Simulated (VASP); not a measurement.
# Cu (Fm-3m) in VASP: single point with PBE

Aim: the single point of Cu with PBE.

Program: VASP 6.6.1. These are calculated values, not measurements. Logs are shortened: lines on timing, memory, paths and dates and some standing lists are left out, and cuts for length are marked.

## 1. The cell of the first run

The structure is cubic, space group Fm-3m (No. 225). Conventional cell: a = 3.615 Å, b = 3.615 Å, c = 3.615 Å, α = 90.00°, β = 90.00°, γ = 90.00°. Cu (site symmetry m-3m) has 12 Cu at 2.56 Å within 3.4 Å.

## 2. Single point, PBE

File INCAR:

```
PREC     = Accurate       # precision mode
ENCUT    = 820            # plane-wave cutoff, eV
EDIFF    = 1E-6           # SCF threshold, eV
ISMEAR   = -1             # smearing method
SIGMA    = 0.1            # smearing width, eV
LREAL    = F              # projectors in reciprocal space
LASPH    = T              # aspherical terms in the spheres
NELM     = 120            # most SCF steps
ALGO     = Normal         # electronic algorithm
ISIF     = 2              # what is computed and relaxed
LWAVE    = F              # write WAVECAR
LCHARG   = F              # write CHGCAR
GGA      = PE             # functional
NBANDS   = 126            # bands
GGA_COMPAT= F
```

File KPOINTS:

```
regular mesh
0
Gamma
  2 3 3
```

File POSCAR:

```
Cu
1.0
    0.0000000000      5.4225000000      5.4225000000
    3.6150000000      0.0000000000      3.6150000000
    3.6150000000      3.6150000000      0.0000000000
Cu
12
Direct
    0.0000000000      0.0000000000      0.0000000000
    0.0000000000      0.0000000000      0.5000000000
    0.0000000000      0.5000000000      0.0000000000
    0.0000000000      0.5000000000      0.5000000000
    0.3333333333      0.0000000000      0.0000000000
    0.3333333333      0.0000000000      0.5000000000
    0.3333333333      0.5000000000      0.0000000000
    0.3333333333      0.5000000000      0.5000000000
    0.6666666667      0.0000000000      0.0000000000
    0.6666666667      0.0000000000      0.5000000000
    0.6666666667      0.5000000000      0.0000000000
    0.6666666667      0.5000000000      0.5000000000
```

Potentials or basis: VASP PAW PBE potentials, release 64 (Cu_sv_GW).

Started as:

```sh
> cat potpaw_PBE.64/Cu_sv_GW/POTCAR > POTCAR
> mpirun -np 1 vasp_std > vasp.out
```

OUTCAR:

```text
PREC = Accurate
   ENCUT = 820
   EDIFF = 1E-6
   ISMEAR = -1
   LREAL = F
   LASPH = T
   NELM = 120
   ISIF = 2
   GGA = PE

 ion  position               nearest neighbor table
   1  0.000  0.000  0.000-   5 2.56   9 2.56  10 2.56  11 2.56   6 2.56   7 2.56   2 2.56   4 2.56
                             2 2.56   3 2.56   4 2.56   3 2.56
   2  0.000  0.000  0.500-   6 2.56  10 2.56   9 2.56  12 2.56   5 2.56   8 2.56   1 2.56   3 2.56
                             1 2.56   3 2.56   4 2.56   4 2.56
   3  0.000  0.500  0.000-   7 2.56  11 2.56   9 2.56  12 2.56   8 2.56   5 2.56   2 2.56   4 2.56
                             1 2.56   1 2.56   2 2.56   4 2.56
   4  0.000  0.500  0.500-   8 2.56  12 2.56  11 2.56  10 2.56   7 2.56   6 2.56   1 2.56   3 2.56
                             2 2.56   1 2.56   2 2.56   3 2.56
   5  0.333  0.000  0.000-   1 2.56   2 2.56   3 2.56   6 2.56   7 2.56   6 2.56   8 2.56   7 2.56
                             8 2.56  10 2.56  11 2.56   9 2.56
   6  0.333  0.000  0.500-   2 2.56   1 2.56   4 2.56   5 2.56   8 2.56   5 2.56   7 2.56   7 2.56
                             8 2.56   9 2.56  12 2.56  10 2.56
   7  0.333  0.500  0.000-   3 2.56   1 2.56   4 2.56   5 2.56   8 2.56   6 2.56   8 2.56   5 2.56
                             6 2.56  12 2.56   9 2.56  11 2.56
   8  0.333  0.500  0.500-   4 2.56   3 2.56   2 2.56   6 2.56   7 2.56   5 2.56   7 2.56   5 2.56
                             6 2.56  11 2.56  10 2.56  12 2.56
   9  0.667  0.000  0.000-   1 2.56   2 2.56   3 2.56  10 2.56  10 2.56  12 2.56  11 2.56  11 2.56
                            12 2.56   6 2.56   7 2.56   5 2.56
  10  0.667  0.000  0.500-   2 2.56   1 2.56   4 2.56   9 2.56   9 2.56  11 2.56  12 2.56  11 2.56
                            12 2.56   5 2.56   8 2.56   6 2.56
  11  0.667  0.500  0.000-   3 2.56   4 2.56   1 2.56   9 2.56  10 2.56  12 2.56  12 2.56   9 2.56
                            10 2.56   5 2.56   8 2.56   7 2.56
  12  0.667  0.500  0.500-   4 2.56   3 2.56   2 2.56  10 2.56   9 2.56  11 2.56  11 2.56   9 2.56
                            10 2.56   6 2.56   7 2.56   8 2.56

  LATTYP: Found a face centered orthorhombic cell.
 ALAT       =     5.1123820280
 B/A-ratio  =     1.7320508076
 C/A-ratio  =     2.4494897428

  Lattice vectors:

 A1 = (   0.0000000000,   5.4225000000,   5.4225000000)
 A2 = (  -3.6150000000,   1.8075000000,   5.4225000000)
 A3 = (   3.6150000000,   0.0000000000,   3.6150000000)

Analysis of symmetry for initial positions (statically):
=====================================================================
 Subroutine PRICEL returns following result:

  LATTYP: Found a face centered cubic cell.
 ALAT       =     3.6150000000

  Lattice vectors:

 A1 = (   0.0000000000,   1.8074999998,   1.8074999998)
 A2 = (   1.8075000000,   0.0000000000,   1.8075000000)
 A3 = (   1.8075000000,   1.8075000000,   0.0000000000)

  12 primitive cells build up your supercell.

 Routine SETGRP: Setting up the symmetry group for a
 face centered orthorhombic supercell.

 Subroutine GETGRP returns: Found  4 space group operations
 (whereof  4 operations were pure point group operations)
 out of a pool of  8 trial point group operations.

The static configuration has the point symmetry C_2h.

Analysis of symmetry for dynamics (positions and initial velocities):
=====================================================================
 Subroutine PRICEL returns following result:

  LATTYP: Found a face centered cubic cell.
 ALAT       =     3.6150000000

  Lattice vectors:

 A1 = (   0.0000000000,   1.8074999998,   1.8074999998)
 A2 = (   1.8075000000,   0.0000000000,   1.8075000000)
 A3 = (   1.8075000000,   1.8075000000,   0.0000000000)

  12 primitive cells build up your supercell.

 Routine SETGRP: Setting up the symmetry group for a
 face centered orthorhombic supercell.

 Subroutine GETGRP returns: Found  4 space group operations
 (whereof  4 operations were pure point group operations)
 out of a pool of  8 trial point group operations.

The dynamic configuration has the point symmetry C_2h.

 Subroutine INISYM returns: Found  4 space group operations
 (whereof  4 operations are pure point group operations),
 and found    12 'primitive' translations

----------------------------------------------------------------------------------------

                                     Primitive cell

  volume of cell :      11.8104

  direct lattice vectors                    reciprocal lattice vectors
     0.000000000  1.807500000  1.807500000    -0.276625173  0.276625173  0.276625173
     1.807500000  0.000000000  1.807500000     0.276625173 -0.276625173  0.276625173
     1.807500000  1.807500000  0.000000000     0.276625173  0.276625173 -0.276625173

  length of vectors
     2.556191014  2.556191014  2.556191014     0.479128854  0.479128854  0.479128854

  position of ions in fractional coordinates (direct lattice)
     0.000000000  0.000000000  0.000000000

  ion indices of the primitive-cell ions
   primitive index   ion index
                 1           1

----------------------------------------------------------------------------------------

 KPOINTS: regular mesh

Automatic generation of k-mesh.
 Grid dimensions read from file:
 generate k-points for:    2    3    3

 Generating k-lattice:

  Cartesian coordinates                     Fractional coordinates (reciprocal lattice)
    -0.046104195  0.046104195  0.046104195     0.500000000  0.000000000  0.000000000
     0.046104195 -0.046104195  0.046104195     0.000000000  0.333333333  0.000000000
     0.046104195  0.046104195 -0.046104195     0.000000000  0.000000000  0.333333333

  Length of vectors
     0.079854809  0.079854809  0.079854809

  Shift w.r.t. Gamma in fractional coordinates (k-lattice)
     0.000000000  0.000000000  0.000000000

 WARNING: IBZKPT: internal override: KBLOWUP is changed to .FALSE.
      ... skipping the blow-up phase ...

 Subroutine IBZKPT returns following result:
 ===========================================

 Found      8 irreducible k-points:

 Following reciprocal coordinates:
            Coordinates               Weight
  0.000000  0.000000  0.000000      1.000000
  0.500000  0.000000  0.000000      1.000000
  0.000000  0.333333  0.000000      4.000000
  0.500000  0.333333  0.000000      4.000000
  0.000000  0.333333  0.333333      2.000000
  0.500000  0.333333  0.333333      2.000000
  0.000000 -0.333333  0.333333      2.000000
  0.500000 -0.333333  0.333333      2.000000
   k-points           NKPTS =      8   k-points in BZ     NKDIM =      8   number of bands    NBANDS=    126
   number of dos      NEDOS =    301   number of ions     NIONS =     12
   total plane-waves  NPLWV = 165888
   dimension x,y,z NGX =    72 NGY =   48 NGZ =   48
   dimension x,y,z NGXF=   144 NGYF=   96 NGZF=   96
   ions per type =              12
   NGX,Y,Z   is equivalent  to a cutoff of  15.61, 15.61, 15.61 a.u.
   NGXF,Y,Z  is equivalent  to a cutoff of  31.22, 31.22, 31.22 a.u.
 SYSTEM =  unknown system
   PREC   = accura    normal or accurate (medium, high low for compatibility)
   ISTART =      0    job   : 0-new  1-cont  2-samecut
   ICHARG =      2    charge: 1-file 2-atom 10-const
   ISPIN  =      1    spin polarized calculation?
   LNONCOLLINEAR =      F non collinear calculations
   LSORBIT =      F    spin-orbit coupling
   LASPH  =      T    aspherical Exc in radial PAW
   ENCUT  =  820.0 eV  60.27 Ry    7.76 a.u.  17.91 11.94 11.94*2*pi/ulx,y,z
   NELM   =    120;   NELMIN=  2; NELMDL= -5     # of ELM steps
   EDIFF  = 0.1E-05   stopping-criterion for ELM
   LREAL  =      F    real-space projection
[... 7 lines left out ...]
   TEBEG  =    0.0;   TEEND  =   0.0 temperature during run
   PSTRESS=    0.0 pullay stress
   NELECT =     228.0000    total number of electrons
   NUPDOWN=      -1.0000    fix difference up-down
   EMIN   =  10.00;   EMAX   =-10.00  energy-range for DOS
   EFERMI =   0.00;   METHOD = LEGACY
   ISMEAR =    -1;   SIGMA  =   0.10  broadening in eV -4-tet -1-fermi 0-gaus
   EFERMI_NEDOS =   21; number of points for ismear=-14 and -15
   IALGO  =     38    algorithm
   IMIX   =      4    mixing-type and parameters
     AMIX     =   0.40;   BMIX     =  1.00
     AMIX_MAG =   1.60;   BMIX_MAG =  1.00
  volume/ion in A,a.u.               =      11.81        79.70
  Fermi-wavevector in a.u.,A,eV,Ry     =   1.918246  3.624960 50.064940  3.679669
  Thomas-Fermi vector in A             =   2.953290
   LORBIT       =      0    0 simple, 1 ext, 2 COOP (PROOUT), +10 PAW based schemes
   GGA     = PE    functional components
   LHFCALC =     F    Hartree Fock is set to
   AEXX    =    0.0000 exact exchange contribution
   IVDW    =     0    specifies the selected vdW correction
   LEPSILON=     F    determine dielectric tensor
   LRPA    =     F    only Hartree local field effects (RPA)
 non-spin polarized calculation
  energy-cutoff  :      820.00
  volume of cell :      141.72
 maximum number of plane-waves:      7610
 NGX is ok and might be reduce to    72

 number of electron     228.0000099 magnetization

 Free energy of the ion-electron system (eV)
  ---------------------------------------------------
  ext. energy  EPLUGINS =         0.00000000
  ---------------------------------------------------
  free energy    TOTEN  =       -44.93730730 eV

  energy without entropy =      -44.71218797  energy(sigma->0) =      -44.82474763

 E-fermi :   7.5787     XC(G=0): -13.3602

 val. band max:        7.5169722649   @ k =   0.5000  -0.3333   0.3333
 cond. band min:       8.0513166688   @ k =   0.5000   0.3333   0.0000
 fundamental gap:      0.5343444039
 Fermi energy:         7.5786584830

 k-point     1 :       0.0000    0.0000    0.0000
  band No.  band energies     occupation
      1    -105.0033      2.00000
      2    -104.9930      2.00000
      3    -104.9930      2.00000
      4    -104.9897      2.00000
      5    -104.9897      2.00000
      6    -104.9885      2.00000
[... 1021 lines left out ...]
    125      17.8305      0.00000
    126      17.9022      0.00000

------------------------ aborting loop because EDIFF is reached ----------------------------------------

  FORCE on cell =-STRESS in cart. coord.  units (eV):
  Direction    XX          YY          ZZ          XY          YZ          ZX
  --------------------------------------------------------------------------------------
  -------------------------------------------------------------------------------------
  Total        1.2654551      1.2657663      1.2657663      0.0000141     -0.0001151      0.0000143
  in kB       14.3057671     14.3092855     14.3092855      0.0001599     -0.0013015      0.0001616
  external PRESSURE =      14.3081127 kB  Pullay stress =       0.0000000 kB

 VOLUME and BASIS-vectors are now :
 -----------------------------------------------------------------------------
  energy-cutoff  :      820.00
  volume of cell :      141.72
      direct lattice vectors                 reciprocal lattice vectors
     0.000000000  5.422500000  5.422500000    -0.092208391  0.092208391  0.092208391
     3.615000000  0.000000000  3.615000000     0.138312586 -0.138312586  0.138312586
     3.615000000  3.615000000  0.000000000     0.138312586  0.138312586 -0.138312586

 POSITION                                       TOTAL-FORCE (eV/Angst)
 -----------------------------------------------------------------------------------
      0.00000      0.00000      0.00000         0.000000     -0.000000     -0.000000
      1.80750      1.80750      0.00000        -0.000000     -0.000000     -0.000000
      1.80750      0.00000      1.80750        -0.000000     -0.000000     -0.000000
      3.61500      1.80750      1.80750        -0.000000     -0.000000      0.000000
      0.00000      1.80750      1.80750         0.000000      0.000000      0.000000
      1.80750      3.61500      1.80750         0.000000      0.000000      0.000000
      1.80750      1.80750      3.61500         0.000000      0.000000      0.000000
      3.61500      3.61500      3.61500        -0.000000      0.000000      0.000000
      0.00000      3.61500      3.61500        -0.000000      0.000000     -0.000000
      1.80750      5.42250      3.61500         0.000000      0.000000     -0.000000
      1.80750      3.61500      5.42250         0.000000     -0.000000      0.000000
      3.61500      5.42250      5.42250         0.000000      0.000000      0.000000
 -----------------------------------------------------------------------------------
    total drift:                                0.000000     -0.000000      0.000000

  FREE ENERGIE OF THE ION-ELECTRON SYSTEM (eV)
  ---------------------------------------------------
  free  energy   TOTEN  =       -44.9373072970 eV

  energy  without entropy=      -44.7121879722  energy(sigma->0) =      -44.82474763
```

It took 15 min on 1 thread of Intel Xeon Platinum 8259CL at 2.50GHz (Skylake/Cascade Lake), shared host; peak memory 0.52 GiB.

Results:

| Property | Result |
| --- | --- |
| Free energy | -44.9373 eV |
| Pressure | 1.4 GPa |
| Band gap on the k mesh | zero (bands 114 and 115 overlap by 0.53 eV) |

Caveat: the k points lie up to 0.50 Å⁻¹ apart, too coarse for converged energies and pressures of a metal.

The gap in the log of VASP goes by the Fermi energy; the results here count the filled bands.